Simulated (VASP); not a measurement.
## HfO2: single point with PBEsol

System: HfO2, a slab with vacuum.

```
Hf O
1.0
     3.21896    0.00000    0.00000
    -1.60948    2.78770    0.00000
     0.00000    0.00000   29.27600
Hf O
1 2
Direct
  0.00000 0.00000 0.30742
  0.33333 0.66667 0.34038
  0.66667 0.33333 0.27445
```

* Program: VASP 6.6.1
* Task: single point
* Functional: PBEsol
* Potentials or basis: VASP PAW PBE potentials, release 64 (Hf_pv, O)
* Cutoff: 520 eV
* k mesh: 12 × 12 × 1
* Occupations: fermi-dirac, width 0.02 eV
* Spin: no spin polarisation
* Dipole correction: yes
* Further INCAR settings: ALGO = Normal; EDIFF = 1e-06; NBANDS = 18

The largest force is 0.193 eV/Å. The band gap on the k mesh is 4.88 eV (least direct gap 5.12 eV).

Forces in eV/Å, atoms in the order of the input:
```
Hf   0.000  0.000  0.000
O    0.000  0.000 -0.193
O    0.000  0.000  0.193
```

Levels at points of the mesh, in eV from the valence-band top:
```
           k point  band 8  band 9  band 10  band 11  band 12  band 13  band 14  band 15
(0.00, 0.00, 0.00)   -3.29   -0.67    -0.24    -0.24     5.17     5.17     5.64     7.51
(0.50, 0.00, 0.00)   -1.82   -1.32    -0.96    -0.42     4.88     6.15     7.26    10.01
```

Run time: 71 s on 1 thread of AMD EPYC 9R45 96-Core Processor (Zen 5) (shared host), peak memory 0.36 GiB.

Caveat: the PAW data sets were made with another functional, which shifts forces and pressure a little; spin-orbit coupling is left out, which moves the levels of the heavy elements.
